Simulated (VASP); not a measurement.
Write the native input for VASP 6.6.1 that does the following.

- Task: single point
- Functional: PBE
- Potentials or basis: VASP PAW PBE potentials, release 64 (Ho_3, O), 4f in core
- Cutoff: 600 eV
- k mesh: 5 × 5 × 5
- Occupations: gaussian, width 0.2 eV
- Spin: no spin polarisation
- Dipole correction: no
- Further INCAR settings: ALGO = Normal; EDIFF = 1e-06; NBANDS = 19

The structure of Ho2O lies in POSCAR:

```
Ho2O
1.0
    2.8934652300      1.6705429294      2.6695923903
   -2.8934652300      1.6705429294      2.6695923903
    0.0000000000     -3.3410858589      2.6695923903
Ho O
2 1
Direct
    0.9817140998      0.9817140998      0.9817140998
    0.4871910792      0.4871910792      0.4871910792
    0.2343793710      0.2343793710      0.2343793710
```

The cell was generated, and may not be a known phase.

The input as run:

INCAR

```
PREC = Accurate ; ENCUT = 600
EDIFF = 1E-6 ; ISMEAR = 0
SIGMA = 0.2 ; LREAL = False
LASPH = True ; NELM = 200
ALGO = Normal ; ISIF = 2
LWAVE = False ; LCHARG = False
GGA = PE ; NBANDS = 19
GGA_COMPAT = False ; LMAXMIX = 6
```

KPOINTS

```
regular mesh
0
Gamma
  5 5 5
```

Potentials or basis: VASP PAW PBE potentials, release 64 (Ho_3, O), 4f in core.

Command:

```bash
$ cat potpaw_PBE.64/Ho_3/POTCAR potpaw_PBE.64/O/POTCAR > POTCAR
$ mpirun -np 1 vasp_std > vasp.out
```

Results of the run:

```yaml
Pressure: 0.9 GPa
Largest_force: 0.210 eV/Å
Band_gap_on_the_k_mesh: zero (bands 12 and 13 overlap by 1.06 eV)
```

Caveat: spin-orbit coupling is left out, which moves the levels of the heavy elements; the 4f electrons are frozen in the core, so they carry no moment and show no levels; the run has no spin polarisation.

Wall time 59 s on 1 thread of Intel Xeon 8259CL, on a shared host, peak memory 0.22 GiB.
